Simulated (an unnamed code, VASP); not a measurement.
**Two plane-wave programs on BeTe**

```xyz
2
Lattice="0.0000 2.8003 2.8003 2.8003 0.0000 2.8003 2.8003 2.8003 0.0000" Properties=species:S:1:pos:R:3 pbc="T T T"
Be    0.0000    0.0000    0.0000
Te    1.4002    1.4002    1.4002
```

Change from the starting cell: hydrostatic strain -1.0%.

Alike in both runs: task single point; functional HSE06; k mesh 6 × 6 × 6; no spin polarisation.

|  | VASP | unnamed code |
| --- | --- | --- |
| version | VASP 6.6.1 | unnamed code |
| potentials or method | VASP PAW PBE potentials, release 64 (Be, Te) | plane waves, PAW |
| plane-wave cutoff (eV) | 520 | 420 |
| occupations | gaussian, width 0.01 eV | fixed |
| valence electrons in the cell | 8 | 18 |

The unnamed code gave:

```
gap on the k mesh at the Fermi level (eV) : 2.62
pressure (GPa)                            : 1.0
```

**Question.** Which values does VASP return?

**Answer.** gap on the k mesh at the Fermi level (eV): 2.59; pressure (GPa): 0.9.

VASP's potentials hold 8 valence electrons a cell and the unnamed code's 18, so a difference there can come from the potentials and not from the codes. The unnamed code's warnings: stress exchange threshold loose, stress scf threshold loose.

Spin-orbit coupling is off throughout.

Run times:

- unnamed code: 113 s of wall time on 2 threads of an Intel Xeon Platinum 8175M (Skylake/Cascade Lake), started by `dft run input.yaml --threads 2 --pin off --max-ram 2211MiB --backend cpu --events-out ev --progress --plain --runs-dir out`.

Each time is that of a single run on a host shared with other jobs, which can slow it. A time includes anything else that the run computed. The unnamed code was a development build. These times show the scale of the cost.
